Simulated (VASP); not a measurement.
Write the native input for VASP 6.6.1 that does the following.

```
Task                   : single point
Functional             : r2SCAN
Potentials or basis    : VASP PAW PBE potentials, release 64 (Te)
Cutoff                 : 550 eV
k mesh                 : 6 × 6 × 4
Occupations            : gaussian, width 0.01 eV
Spin                   : no spin polarisation
Dipole correction      : no
Further INCAR settings : ALGO = Normal; EDIFF = 1e-06; NBANDS = 16
```

The system is Te.

```
Te
1.0
     4.66290    0.00000    0.00000
    -2.33145    4.03819    0.00000
     0.00000    0.00000    5.87947
Te
3
Direct
  0.25127 0.00000 0.33333
  0.00000 0.25127 0.66667
  0.74873 0.74873 0.00000
```

This cell differs from its parent crystal: in-plane strain +0.01, then relaxed in part.

One way to write it, as run:

POSCAR

```
Te
1.0
    4.6628981298      0.0000000000      0.0000000000
   -2.3314490649      4.0381882357      0.0000000000
    0.0000000000      0.0000000000      5.8794735672
Te
3
Direct
    0.2512670089      0.0000000000      0.3333333333
    0.0000000000      0.2512670089      0.6666666667
    0.7487329911      0.7487329911      0.0000000000
```

INCAR.step1

```
PREC     = Accurate       # precision mode
ENCUT    = 550            # plane-wave cutoff, eV
ISMEAR   = 0              # smearing method
SIGMA    = 0.01           # smearing width, eV
LREAL    = F              # projectors in reciprocal space
LASPH    = T              # aspherical terms in the spheres
NELM     = 120            # most SCF steps
NBANDS   = 16             # bands
GGA      = PE             # functional
ALGO     = Normal         # electronic algorithm
EDIFF    = 1E-5           # SCF threshold, eV
LWAVE    = T              # write WAVECAR
LCHARG   = F              # write CHGCAR
GGA_COMPAT= F
```

INCAR.step2

```
PREC     = Accurate       # precision mode
ENCUT    = 550            # plane-wave cutoff, eV
EDIFF    = 1E-6           # SCF threshold, eV
ISMEAR   = 0              # smearing method
SIGMA    = 0.01           # smearing width, eV
LREAL    = F              # projectors in reciprocal space
LASPH    = T              # aspherical terms in the spheres
NELM     = 120            # most SCF steps
ALGO     = Normal         # electronic algorithm
ISIF     = 2              # what is computed and relaxed
LWAVE    = F              # write WAVECAR
LCHARG   = T              # write CHGCAR
METAGGA  = R2SCAN         # meta-GGA
LMIXTAU  = T            
LELF     = T              # ELF
LVHAR    = T            
NBANDS   = 16             # bands
ISTART   = 1            
GGA_COMPAT= F
```

KPOINTS

```
regular mesh
0
Gamma
  6 6 4
```

Potentials or basis: VASP PAW PBE potentials, release 64 (Te).

Command:

```bash
$ cat potpaw_PBE.64/Te/POTCAR > POTCAR
$ cp INCAR.step1 INCAR
$ mpirun -np 1 vasp_std > vasp.out
$ cp INCAR.step2 INCAR
$ mpirun -np 1 vasp_std > vasp.out
```

It gave:

```yaml
Pressure: 0.0 GPa
Largest_force: 0.029 eV/Å
Band_gap_on_the_k_mesh: 0.64 eV
```

Caveat: the cell differs from its parent crystal (in-plane strain +0.01, then relaxed in part); the PAW data sets were made with another functional, which shifts forces and pressure a little; spin-orbit coupling is left out, which moves the levels of the heavy elements.

It took 5.1 min on 1 thread of Intel Xeon 8481C (shared host), peak memory 0.27 GiB.
